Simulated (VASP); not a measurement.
# Al3GaN4 (an interface model) in VASP: a series of runs

Al3GaN4 (an interface model) is run at these levels: PBEsol; tasks: single point.

Everything below comes from runs of VASP 6.6.1. Logs are shortened: lines on timing, memory, paths and dates and some standing lists are left out, and cuts for length are marked.

### 1 The cell of the first run

The cell holds layers of an interface, 24 atoms: a = 3.183 Å, b = 3.183 Å, c = 29.924 Å, α = 90.00°, β = 90.00°, γ = 120.00°.

### 2 Single point, PBEsol

Input file INCAR:

```
PREC = Accurate
ENCUT = 520
EDIFF = 1E-6
ISMEAR = -1
SIGMA = 0.05
LREAL = False
LASPH = True
NELM = 120
ALGO = Normal
ISIF = 2
LWAVE = False
LCHARG = False
GGA = PS
NBANDS = 81
GGA_COMPAT = False
```

Input file KPOINTS:

```
regular mesh
0
Gamma
  6 6 1
```

Input file POSCAR:

```
Al3GaN4
1.0
    3.1827460636      0.0000000000      0.0000000000
   -1.5913730318      2.7563389449      0.0000000000
    0.0000000000      0.0000000000     29.9243418671
Ga Al N
3 9 12
Direct
    0.6666670000      0.3333330000      0.0850030000
    0.6666670000      0.3333330000      0.2580540000
    0.3333330000      0.6666670000      0.1714570000
    0.6666670000      0.3333330000      0.4246480000
    0.6666670000      0.3333330000      0.5891210000
    0.6666670000      0.3333330000      0.7535970000
    0.6666670000      0.3333330000      0.9180750000
    0.3333330000      0.6666670000      0.3423530000
    0.3333330000      0.6666670000      0.5068830000
    0.3333330000      0.6666670000      0.6713590000
    0.3333330000      0.6666670000      0.8358340000
    0.3333330000      0.6666670000      0.0002680000
    0.3333330000      0.6666670000      0.0640370000
    0.3333330000      0.6666670000      0.2372970000
    0.3333330000      0.6666670000      0.4060350000
    0.3333330000      0.6666670000      0.5705180000
    0.3333330000      0.6666670000      0.7349930000
    0.3333330000      0.6666670000      0.8994660000
    0.6666670000      0.3333330000      0.1508180000
    0.6666670000      0.3333330000      0.3240160000
    0.6666670000      0.3333330000      0.4882820000
    0.6666670000      0.3333330000      0.6527550000
    0.6666670000      0.3333330000      0.8172300000
    0.6666670000      0.3333330000      0.9817100000
```

Potentials or basis: VASP PAW PBE potentials, release 64 (Ga_d, Al, N).

The run is started by

```console
$ cat potpaw_PBE.64/Ga_d/POTCAR potpaw_PBE.64/Al/POTCAR potpaw_PBE.64/N/POTCAR > POTCAR
$ mpirun -np 1 vasp_std > vasp.out
```

OUTCAR:

```text
PREC = Accurate
   ENCUT = 520
   EDIFF = 1E-6
   ISMEAR = -1
   LREAL = False
   LASPH = True
   NELM = 120
   ISIF = 2
   GGA = PS

 ion  position               nearest neighbor table
   1  0.667  0.333  0.085-  13 1.94  13 1.94  13 1.94  19 1.97  12 3.13  12 3.13  12 3.13
   2  0.667  0.333  0.258-  14 1.94  14 1.94  14 1.94  20 1.97   8 3.12   8 3.12   8 3.12
   3  0.333  0.667  0.171-  19 1.94  19 1.94  19 1.94  14 1.97
   4  0.667  0.333  0.425-  21 1.90  15 1.92  15 1.92  15 1.92   9 3.07   9 3.07   9 3.07   8 3.07
                             8 3.07   8 3.07
   5  0.667  0.333  0.589-  22 1.90  16 1.92  16 1.92  16 1.92   9 3.07  10 3.07   9 3.07  10 3.07
                             9 3.07  10 3.07
   6  0.667  0.333  0.754-  23 1.90  17 1.92  17 1.92  17 1.92  11 3.07  11 3.07  11 3.07  10 3.07
                            10 3.07  10 3.07
   7  0.667  0.333  0.918-  24 1.90  18 1.92  18 1.92  18 1.92  12 3.07  12 3.07  12 3.07  11 3.07
                            11 3.07  11 3.07
   8  0.333  0.667  0.342-  15 1.91  20 1.92  20 1.92  20 1.92   4 3.07   4 3.07   4 3.07   2 3.12
                             2 3.12   2 3.12
   9  0.333  0.667  0.507-  16 1.90  21 1.92  21 1.92  21 1.92   4 3.07   4 3.07   4 3.07   5 3.07
                             5 3.07   5 3.07
  10  0.333  0.667  0.671-  17 1.90  22 1.92  22 1.92  22 1.92   6 3.07   5 3.07   6 3.07   5 3.07
                             6 3.07   5 3.07
  11  0.333  0.667  0.836-  18 1.90  23 1.92  23 1.92  23 1.92   6 3.07   6 3.07   6 3.07   7 3.07
                             7 3.07   7 3.07
  12  0.333  0.667  0.000-  13 1.91  24 1.92  24 1.92  24 1.92   7 3.07   7 3.07   7 3.07   1 3.13
                             1 3.13   1 3.13
  13  0.333  0.667  0.064-  12 1.91   1 1.94   1 1.94   1 1.94
  14  0.333  0.667  0.237-   2 1.94   2 1.94   2 1.94   3 1.97
  15  0.333  0.667  0.406-   8 1.91   4 1.92   4 1.92   4 1.92
  16  0.333  0.667  0.571-   9 1.90   5 1.92   5 1.92   5 1.92
  17  0.333  0.667  0.735-  10 1.90   6 1.92   6 1.92   6 1.92
  18  0.333  0.667  0.899-  11 1.90   7 1.92   7 1.92   7 1.92
  19  0.667  0.333  0.151-   3 1.94   3 1.94   3 1.94   1 1.97
  20  0.667  0.333  0.324-   8 1.92   8 1.92   8 1.92   2 1.97
  21  0.667  0.333  0.488-   4 1.90   9 1.92   9 1.92   9 1.92
  22  0.667  0.333  0.653-   5 1.90  10 1.92  10 1.92  10 1.92
  23  0.667  0.333  0.817-   6 1.90  11 1.92  11 1.92  11 1.92
  24  0.667  0.333  0.982-   7 1.90  12 1.92  12 1.92  12 1.92

  LATTYP: Found a hexagonal cell.
 ALAT       =     3.1827460636
 C/A-ratio  =     9.4020513321

  Lattice vectors:

 A1 = (   3.1827460636,   0.0000000000,   0.0000000000)
 A2 = (  -1.5913730318,   2.7563389449,   0.0000000000)
 A3 = (   0.0000000000,   0.0000000000,  29.9243418671)

Analysis of symmetry for initial positions (statically):
=====================================================================
 Subroutine PRICEL returns:
 Original cell was already a primitive cell.

 Routine SETGRP: Setting up the symmetry group for a
 hexagonal supercell.

 Subroutine GETGRP returns: Found  6 space group operations
 (whereof  6 operations were pure point group operations)
 out of a pool of 24 trial point group operations.

The static configuration has the point symmetry C_3v.

Analysis of symmetry for dynamics (positions and initial velocities):
=====================================================================
 Subroutine PRICEL returns:
 Original cell was already a primitive cell.

 Routine SETGRP: Setting up the symmetry group for a
 hexagonal supercell.

 Subroutine GETGRP returns: Found  6 space group operations
 (whereof  6 operations were pure point group operations)
 out of a pool of 24 trial point group operations.

The dynamic configuration has the point symmetry C_3v.

 Subroutine INISYM returns: Found  6 space group operations
 (whereof  6 operations are pure point group operations),
 and found     1 'primitive' translations

----------------------------------------------------------------------------------------

                                     Primitive cell

  volume of cell :     262.5181

  direct lattice vectors                    reciprocal lattice vectors
     3.182746064  0.000000000  0.000000000     0.314194089  0.181400042  0.000000000
    -1.591373032  2.756338945  0.000000000     0.000000000  0.362800084  0.000000000
     0.000000000  0.000000000 29.924341867     0.000000000  0.000000000  0.033417610

  length of vectors
     3.182746064  3.182746064 29.924341867     0.362800084  0.362800084  0.033417610

  position of ions in fractional coordinates (direct lattice)
     0.666667000  0.333333000  0.085003000
[... 57 lines left out ...]
 generate k-points for:    6    6    1

 Generating k-lattice:

  Cartesian coordinates                     Fractional coordinates (reciprocal lattice)
     0.052365682  0.030233340  0.000000000     0.166666667 -0.000000000  0.000000000
     0.000000000  0.060466681  0.000000000     0.000000000  0.166666667  0.000000000
     0.000000000  0.000000000  0.033417610     0.000000000  0.000000000  1.000000000

  Length of vectors
     0.060466681  0.060466681  0.033417610

  Shift w.r.t. Gamma in fractional coordinates (k-lattice)
     0.000000000  0.000000000  0.000000000

 Subroutine IBZKPT returns following result:
 ===========================================

 Found      7 irreducible k-points:

 Following reciprocal coordinates:
            Coordinates               Weight
  0.000000  0.000000  0.000000      1.000000
  0.166667 -0.000000  0.000000      6.000000
  0.333333  0.000000  0.000000      6.000000
  0.500000 -0.000000  0.000000      3.000000
  0.166667  0.166667  0.000000      6.000000
  0.333333  0.166667  0.000000     12.000000
  0.333333  0.333333  0.000000      2.000000
   k-points           NKPTS =      7   k-points in BZ     NKDIM =      7   number of bands    NBANDS=     81
   number of dos      NEDOS =    301   number of ions     NIONS =     24
   total plane-waves  NPLWV = 129024
   dimension x,y,z NGX =    24 NGY =   24 NGZ =  224
   dimension x,y,z NGXF=    48 NGYF=   48 NGZF=  448
   ions per type =               3   9  12
   NGX,Y,Z   is equivalent  to a cutoff of  12.54, 12.54, 12.44 a.u.
   NGXF,Y,Z  is equivalent  to a cutoff of  25.07, 25.07, 24.89 a.u.
 SYSTEM =  unknown system
   PREC   = accura    normal or accurate (medium, high low for compatibility)
   ISTART =      0    job   : 0-new  1-cont  2-samecut
   ICHARG =      2    charge: 1-file 2-atom 10-const
   ISPIN  =      1    spin polarized calculation?
   LNONCOLLINEAR =      F non collinear calculations
   LSORBIT =      F    spin-orbit coupling
   LASPH  =      T    aspherical Exc in radial PAW
   ENCUT  =  520.0 eV  38.22 Ry    6.18 a.u.   5.92  5.92 55.64*2*pi/ulx,y,z
   NELM   =    120;   NELMIN=  2; NELMDL= -5     # of ELM steps
   EDIFF  = 0.1E-05   stopping-criterion for ELM
   LREAL  =      F    real-space projection
   EDIFFG = 0.1E-04   stopping-criterion for IOM
   NSW    =      0    number of steps for IOM
   IBRION =     -1    ionic relax: 0-MD 1-quasi-New 2-CG
   NFREE  =      0    steps in history (QN), initial steepest desc. (CG)
   ISIF   =      2    stress and relaxation
   ISYM   =      2    0-nonsym 1-usesym 2-fastsym
   POTIM  = 0.5000    time-step for ionic-motion
   TEBEG  =    0.0;   TEEND  =   0.0 temperature during run
   PSTRESS=    0.0 pullay stress
   NELECT =     126.0000    total number of electrons
   NUPDOWN=      -1.0000    fix difference up-down
   EMIN   =  10.00;   EMAX   =-10.00  energy-range for DOS
   EFERMI =   0.00;   METHOD = LEGACY
   ISMEAR =    -1;   SIGMA  =   0.05  broadening in eV -4-tet -1-fermi 0-gaus
   EFERMI_NEDOS =   21; number of points for ismear=-14 and -15
   IALGO  =     38    algorithm
   IMIX   =      4    mixing-type and parameters
     AMIX     =   0.40;   BMIX     =  1.00
     AMIX_MAG =   1.60;   BMIX_MAG =  1.00
  volume/ion in A,a.u.               =      10.94        73.81
  Fermi-wavevector in a.u.,A,eV,Ry     =   1.281775  2.422204 22.353668  1.642948
  Thomas-Fermi vector in A             =   2.414126
   LORBIT       =      0    0 simple, 1 ext, 2 COOP (PROOUT), +10 PAW based schemes
   GGA     = PS    functional components
   LHFCALC =     F    Hartree Fock is set to
   AEXX    =    0.0000 exact exchange contribution
   IVDW    =     0    specifies the selected vdW correction
   LEPSILON=     F    determine dielectric tensor
   LRPA    =     F    only Hartree local field effects (RPA)
 non-spin polarized calculation
  energy-cutoff  :      520.00
  volume of cell :      262.52
 maximum number of plane-waves:      7099
 NGX is ok and might be reduce to    24

 number of electron     126.0000011 magnetization

 Free energy of the ion-electron system (eV)
  ---------------------------------------------------
  ext. energy  EPLUGINS =         0.00000000
  ---------------------------------------------------
  free energy    TOTEN  =      -180.01019250 eV

  energy without entropy =     -180.01019250  energy(sigma->0) =     -180.01019250

 E-fermi :   7.0918     XC(G=0): -11.2133

 val. band max:        5.9828637477   @ k =   0.0000   0.0000   0.0000
 cond. band min:       8.5841121549   @ k =   0.0000   0.0000   0.0000
 fundamental gap:      2.6012484072
 Fermi energy:         7.0918028828

 k-point     1 :       0.0000    0.0000    0.0000
  band No.  band energies     occupation
      1      -9.9031      2.00000
      2      -9.5985      2.00000
      3      -9.4542      2.00000
      4      -9.3074      2.00000
      5      -9.1912      2.00000
      6      -9.0165      2.00000
[... 535 lines left out ...]
     74      13.2484      0.00000
     75      13.2995      0.00000
 [bands above 75 left out]

------------------------ aborting loop because EDIFF is reached ----------------------------------------

  FORCE on cell =-STRESS in cart. coord.  units (eV):
  Direction    XX          YY          ZZ          XY          YZ          ZX
  --------------------------------------------------------------------------------------
  -------------------------------------------------------------------------------------
  Total      -11.4792841    -11.4792841     -0.0246405     -0.0000000     -0.0000000      0.0000000
  in kB      -70.0593605    -70.0593605     -0.1503836     -0.0000000     -0.0000000      0.0000000
  external PRESSURE =     -46.7563682 kB  Pullay stress =       0.0000000 kB

 VOLUME and BASIS-vectors are now :
 -----------------------------------------------------------------------------
  energy-cutoff  :      520.00
  volume of cell :      262.52
      direct lattice vectors                 reciprocal lattice vectors
     3.182746064  0.000000000  0.000000000     0.314194089  0.181400042  0.000000000
    -1.591373032  2.756338945  0.000000000     0.000000000  0.362800084  0.000000000
     0.000000000  0.000000000 29.924341867     0.000000000  0.000000000  0.033417610

 POSITION                                       TOTAL-FORCE (eV/Angst)
 -----------------------------------------------------------------------------------
      1.59137      0.91878      2.54366        -0.000000      0.000000     -0.008109
      1.59137      0.91878      7.72210         0.000000      0.000000     -0.008488
     -0.00000      1.83756      5.13074        -0.000000      0.000000     -0.008613
      1.59137      0.91878     12.70731        -0.000000      0.000000     -0.002691
      1.59137      0.91878     17.62906        -0.000000      0.000000     -0.001751
      1.59137      0.91878     22.55089        -0.000000      0.000000     -0.002070
[... 16 lines left out ...]
      1.59137      0.91878     24.45507        -0.000000      0.000000      0.002143
      1.59137      0.91878     29.37703         0.000000     -0.000000      0.002119
 -----------------------------------------------------------------------------------
    total drift:                               -0.000807      0.000464     -0.000050

  FREE ENERGIE OF THE ION-ELECTRON SYSTEM (eV)
  ---------------------------------------------------
  free  energy   TOTEN  =      -180.0101924974 eV

  energy  without entropy=     -180.0101924973  energy(sigma->0) =     -180.01019250
```

Wall time 4.6 min (1 thread of Intel Xeon 8481C, shared host); peak memory 0.41 GiB.

Results:

```yaml
Free_energy: -180.0102 eV
Pressure: -4.7 GPa
Largest_force: 0.014 eV/Å
Band_gap_on_the_k_mesh: 2.60 eV
```

Forces in eV/Å, atoms in the order of the input:
```
Ga   0.000  0.000 -0.008
Ga   0.000  0.000 -0.008
Ga   0.000  0.000 -0.009
Al   0.000  0.000 -0.003
Al   0.000  0.000 -0.002
Al   0.000  0.000 -0.002
Al   0.000  0.000 -0.002
Al   0.000  0.000 -0.001
Al   0.000  0.000 -0.002
Al   0.000  0.000 -0.002
Al   0.000  0.000 -0.002
Al   0.000  0.000 -0.002
N    0.000  0.000  0.014
N    0.000  0.000  0.009
N    0.000  0.000  0.001
N    0.000  0.000  0.001
N    0.000  0.000  0.002
N    0.000  0.000  0.002
N    0.000  0.000  0.008
N    0.000  0.000 -0.003
N    0.000  0.000  0.002
N    0.000  0.000  0.002
N    0.000  0.000  0.002
N    0.000  0.000  0.002
```

Stress tensor (GPa, compression positive):
```
-7.01  0.00  0.00
 0.00 -7.01  0.00
 0.00  0.00 -0.02
```

Caveat: the PAW data sets were made with another functional, which shifts forces and pressure a little.

### 3 Single point, PBEsol

This run uses another cell than the first one, of 11.05 Å³/atom.

Input file INCAR:

```
ALGO     = Normal         # electronic algorithm
EDIFF    = 1E-6           # SCF threshold, eV
ENCUT    = 520            # plane-wave cutoff, eV
GGA      = PS             # functional
GGA_COMPAT= False        
ISIF     = 2              # what is computed and relaxed
ISMEAR   = -1             # smearing method
LASPH    = True           # aspherical terms in the spheres
LCHARG   = False          # write CHGCAR
LREAL    = False          # projectors in reciprocal space
LWAVE    = False          # write WAVECAR
NBANDS   = 81             # bands
NELM     = 120            # most SCF steps
PREC     = Accurate       # precision mode
SIGMA    = 0.05           # smearing width, eV
```

Input file KPOINTS:

```
k-points
0
Gamma
  6 6 1
```

Input file POSCAR:

```
Al3GaN4
1.0
    3.1827460000      0.0000000000      0.0000000000
   -1.5913730000      2.7563390000      0.0000000000
    0.0000000000      0.0000000000     30.2292920000
Ga Al N
3 9 12
Direct
    0.6666670000      0.3333330000      0.0857180000
    0.6666670000      0.3333330000      0.2572610000
    0.3333330000      0.6666670000      0.1714900000
    0.6666670000      0.3333330000      0.4247510000
    0.6666670000      0.3333330000      0.5897920000
    0.6666670000      0.3333330000      0.7548340000
    0.6666670000      0.3333330000      0.9198750000
    0.3333330000      0.6666670000      0.3422300000
    0.3333330000      0.6666670000      0.5072720000
    0.3333330000      0.6666670000      0.6723130000
    0.3333330000      0.6666670000      0.8373540000
    0.3333330000      0.6666670000      0.0023960000
    0.3333330000      0.6666670000      0.0645530000
    0.3333330000      0.6666670000      0.2360960000
    0.3333330000      0.6666670000      0.4043880000
    0.3333330000      0.6666670000      0.5694290000
    0.3333330000      0.6666670000      0.7344710000
    0.3333330000      0.6666670000      0.8995120000
    0.6666670000      0.3333330000      0.1503250000
    0.6666670000      0.3333330000      0.3218670000
    0.6666670000      0.3333330000      0.4869090000
    0.6666670000      0.3333330000      0.6519500000
    0.6666670000      0.3333330000      0.8169910000
    0.6666670000      0.3333330000      0.9820330000
```

Potentials or basis: VASP PAW PBE potentials, release 64 (Ga_d, Al, N).

The run is started by

```console
$ cat potpaw_PBE.64/Ga_d/POTCAR potpaw_PBE.64/Al/POTCAR potpaw_PBE.64/N/POTCAR > POTCAR
$ mpirun -np 1 vasp_std > vasp.out
```

It took 4.4 min on 1 thread of Intel Xeon 8481C, shared host; peak memory 0.4 GiB.

The run converged. Its results:

| Property | Result |
| --- | --- |
| Free energy | -179.8789 eV |
| Pressure | -6.0 GPa |
| Largest force | 0.687 eV/Å |
| Band gap on the k mesh | 2.65 eV |

Forces in eV/Å, atoms in the order of the input:
```
Ga   0.000  0.000  0.170
Ga   0.000  0.000  0.061
Ga   0.000  0.000  0.015
Al   0.000  0.000 -0.550
Al   0.000  0.000 -0.551
Al   0.000  0.000 -0.551
Al   0.000  0.000 -0.551
Al   0.000  0.000 -0.687
Al   0.000  0.000 -0.552
Al   0.000  0.000 -0.551
Al   0.000  0.000 -0.551
Al   0.000  0.000 -0.646
N    0.000  0.000  0.058
N    0.000  0.000 -0.039
N    0.000  0.000  0.563
N    0.000  0.000  0.552
N    0.000  0.000  0.551
N    0.000  0.000  0.550
N    0.000  0.000 -0.023
N    0.000  0.000  0.523
N    0.000  0.000  0.552
N    0.000  0.000  0.551
N    0.000  0.000  0.551
N    0.000  0.000  0.554
```

Stress tensor (GPa, compression positive):
```
-8.85  0.00  0.00
 0.00 -8.85  0.00
 0.00  0.00 -0.33
```

Levels at points of the mesh, in eV from the valence-band top:
```tsv
k point	band 60	band 61	band 62	band 63	band 64	band 65	band 66	band 67
(0.00, 0.00, 0.00)	-0.35	-0.26	0.00	0.00	2.65	3.51	3.53	4.26
(0.50, 0.00, 0.00)	-1.48	-1.22	-1.18	-0.96	4.16	4.22	4.50	4.56
```

Caveat: the PAW data sets were made with another functional, which shifts forces and pressure a little.
